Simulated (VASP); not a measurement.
Wanted: the native input for a VASP 6.6.1 run.

```
Task                               : single point
Functional                         : HSE06
Potentials or basis                : VASP PAW PBE potentials, release 64 (F, Li_sv, Na_pv)
Cutoff                             : 650 eV
k mesh                             : 1 × 1 × 1
Occupations                        : fermi-dirac, width 0.05 eV
Spin                               : no spin polarisation
Dipole correction                  : no
Grid for exact exchange (PRECFOCK) : Fast
Further INCAR settings             : LREAL = Auto; ALGO = Normal; EDIFF = 1e-06; NBANDS = 220
Share of exact exchange            : 0.25
Screening parameter                : 0.2079 1/Å
```

Na11Li21F32:

```
F Li Na
1.0
     8.48467    0.00000    0.00000
     0.00000    8.48467    0.00000
     0.00000    0.00000    8.48467
F Li Na
32 21 11
Cartesian
  1.8152 0.5379 0.0698
  2.1002 0.4283 4.2987
  1.8185 4.4090 0.1982
  1.9744 4.2068 4.9000
  6.1632 0.4175 0.3447
  6.0238 0.3169 4.3681
  5.9501 3.9684 0.1320
  6.3369 4.0196 4.3755
  8.2627 2.1383 0.3022
  8.2994 2.3011 4.5847
  8.2633 6.7011 0.3933
  8.1956 6.5141 4.3125
  3.9972 2.1480 0.0329
  4.2625 2.2932 4.2723
  3.9138 6.4357 8.3799
  3.7129 6.2062 4.2997
  0.2503 8.3089 2.5602
  8.4365 0.0766 6.4843
  8.3747 4.2621 2.5253
  8.3247 4.2432 6.4754
  3.9299 0.0512 1.8871
  3.7778 0.0170 6.5200
  3.8266 4.4342 2.2873
  4.2456 4.3557 6.3284
  1.9499 2.4322 2.4013
  1.7565 2.2356 6.4384
  2.0486 6.3663 2.2410
  1.7827 6.4590 6.7439
  6.5939 2.2732 2.1425
  6.2029 2.1239 6.2101
  5.8802 6.5631 2.2684
  6.3857 6.1795 6.4211
  8.2518 0.1667 8.4498
  8.4683 4.3076 4.6317
  3.9836 8.4046 8.3636
  4.0913 0.4308 4.5015
  3.7033 4.5354 4.5051
  2.1578 2.1405 0.5483
  1.8222 2.5467 4.6943
  1.7985 6.6206 0.4203
  6.0607 2.0889 0.5244
  6.1326 2.2602 4.3292
  2.1427 0.2962 2.5221
  1.8942 0.4872 6.3854
  1.5737 4.2818 2.0614
  2.1097 4.2557 6.8001
  6.1792 4.2644 6.2554
  8.3351 2.4959 2.6441
  7.9220 2.3181 6.6662
  8.2084 6.6031 2.4886
  8.1085 6.3009 6.4276
  4.3748 2.2519 6.8900
  3.7163 6.3436 2.3338
  8.3528 0.2692 4.3789
  8.1969 4.3632 0.0571
  3.9424 4.4039 0.3064
  1.6809 6.9481 4.5565
  5.9435 6.5175 0.0397
  6.0376 6.2763 4.2568
  6.4007 8.4075 2.1142
  6.2943 0.0601 6.4728
  6.1008 4.4921 2.3132
  4.1888 2.2208 2.3053
  3.8043 6.2241 6.4405
```

These files were run (other wordings do the same):

POSCAR

```
Na11Li21F32
1.0
    8.4846730000      0.0000000000      0.0000000000
    0.0000000000      8.4846730000      0.0000000000
    0.0000000000      0.0000000000      8.4846730000
F Li Na
32 21 11
Direct
    0.2139420000      0.0634010000      0.0082310000
    0.2475300000      0.0504820000      0.5066450000
    0.2143260000      0.5196420000      0.0233590000
    0.2327040000      0.4958110000      0.5775110000
    0.7263890000      0.0492080000      0.0406240000
    0.7099650000      0.0373470000      0.5148220000
    0.7012760000      0.4677130000      0.0155580000
    0.7468600000      0.4737510000      0.5157000000
    0.9738400000      0.2520150000      0.0356130000
    0.9781580000      0.2712060000      0.5403510000
    0.9739100000      0.7897880000      0.0463570000
    0.9659280000      0.7677460000      0.5082690000
    0.4711040000      0.2531640000      0.0038790000
    0.5023770000      0.2702800000      0.5035310000
    0.4612790000      0.7585100000      0.9876510000
    0.4375970000      0.7314610000      0.5067660000
    0.0295030000      0.9792860000      0.3017490000
    0.9943210000      0.0090300000      0.7642310000
    0.9870390000      0.5023260000      0.2976300000
    0.9811470000      0.5000960000      0.7631880000
    0.4631790000      0.0060350000      0.2224180000
    0.4452510000      0.0020080000      0.7684410000
    0.4510010000      0.5226180000      0.2695860000
    0.5003800000      0.5133660000      0.7458680000
    0.2298140000      0.2866570000      0.2830170000
    0.2070150000      0.2634880000      0.7588310000
    0.2414530000      0.7503320000      0.2641240000
    0.2101140000      0.7612510000      0.7948290000
    0.7771510000      0.2679240000      0.2525120000
    0.7310770000      0.2503170000      0.7319140000
    0.6930330000      0.7735270000      0.2673500000
    0.7526160000      0.7283140000      0.7567910000
    0.9725590000      0.0196480000      0.9958870000
    0.9980730000      0.5076880000      0.5458910000
    0.4695030000      0.9905630000      0.9857270000
    0.4821990000      0.0507780000      0.5305470000
    0.4364640000      0.5345420000      0.5309640000
    0.2543120000      0.2522810000      0.0646190000
    0.2147670000      0.3001580000      0.5532740000
    0.2119710000      0.7803050000      0.0495380000
    0.7143110000      0.2461950000      0.0618080000
    0.7227840000      0.2663840000      0.5102330000
    0.2525430000      0.0349090000      0.2972500000
    0.2232460000      0.0574210000      0.7525770000
    0.1854710000      0.5046490000      0.2429590000
    0.2486510000      0.5015750000      0.8014610000
    0.7282800000      0.5026060000      0.7372610000
    0.9823760000      0.2941680000      0.3116320000
    0.9336820000      0.2732140000      0.7856750000
    0.9674400000      0.7782400000      0.2933020000
    0.9556700000      0.7426200000      0.7575520000
    0.5156080000      0.2654050000      0.8120490000
    0.4380050000      0.7476520000      0.2750560000
    0.9844520000      0.0317240000      0.5160990000
    0.9660830000      0.5142480000      0.0067310000
    0.4646500000      0.5190370000      0.0361100000
    0.1981130000      0.8188960000      0.5370280000
    0.7004960000      0.7681530000      0.0046810000
    0.7115860000      0.7397200000      0.5017030000
    0.7543860000      0.9909100000      0.2491800000
    0.7418440000      0.0070780000      0.7628780000
    0.7190380000      0.5294350000      0.2726340000
    0.4936920000      0.2617380000      0.2716960000
    0.4483760000      0.7335660000      0.7590690000
```

INCAR.step1

```
SYSTEM = Na11Li21F32
ALGO = Normal
EDIFF = 1E-5
ENCUT = 650
GGA = PE
GGA_COMPAT = .FALSE.
ISIF = 2
ISMEAR = -1
LASPH = .TRUE.
LCHARG = .FALSE.
LREAL = Auto
LWAVE = .TRUE.
NBANDS = 220
NCORE = 4
NELM = 120
PREC = Accurate
SIGMA = 0.05
```

INCAR.step2

```
SYSTEM = Na11Li21F32
ALGO = Normal
EDIFF = 1E-6
ENCUT = 650
GGA = PE
GGA_COMPAT = .FALSE.
HFSCREEN = 0.2079
ISIF = 2
ISMEAR = -1
ISTART = 1
LASPH = .TRUE.
LCHARG = .FALSE.
LHFCALC = .TRUE.
LREAL = Auto
LWAVE = .FALSE.
NBANDS = 220
NCORE = 4
NELM = 120
PREC = Accurate
PRECFOCK = Fast
SIGMA = 0.05
```

KPOINTS

```
k-points
0
G
  1 1 1
  0 0 0
```

Potentials or basis: VASP PAW PBE potentials, release 64 (F, Li_sv, Na_pv).

Command:

```sh
$ cat potpaw_PBE.64/F/POTCAR potpaw_PBE.64/Li_sv/POTCAR potpaw_PBE.64/Na_pv/POTCAR > POTCAR
$ cp INCAR.step1 INCAR
$ mpirun -np 4 vasp_gam > vasp.out
$ cp INCAR.step2 INCAR
$ mpirun -np 4 vasp_gam > vasp.out
```

It gave:

```json
{
  "Pressure": "6.3 GPa",
  "Largest force": "3.894 eV/Å",
  "Band gap on the k mesh": "8.23 eV"
}
```

Caveat: the k points lie up to 0.74 Å⁻¹ apart; the PAW data sets were made with another functional, which shifts forces and pressure a little.

It took 5.5 min on 4 MPI ranks on Intel(R) Xeon(R) Platinum 8488C (Sapphire Rapids) (shared host), peak memory 0.42 GiB a rank.
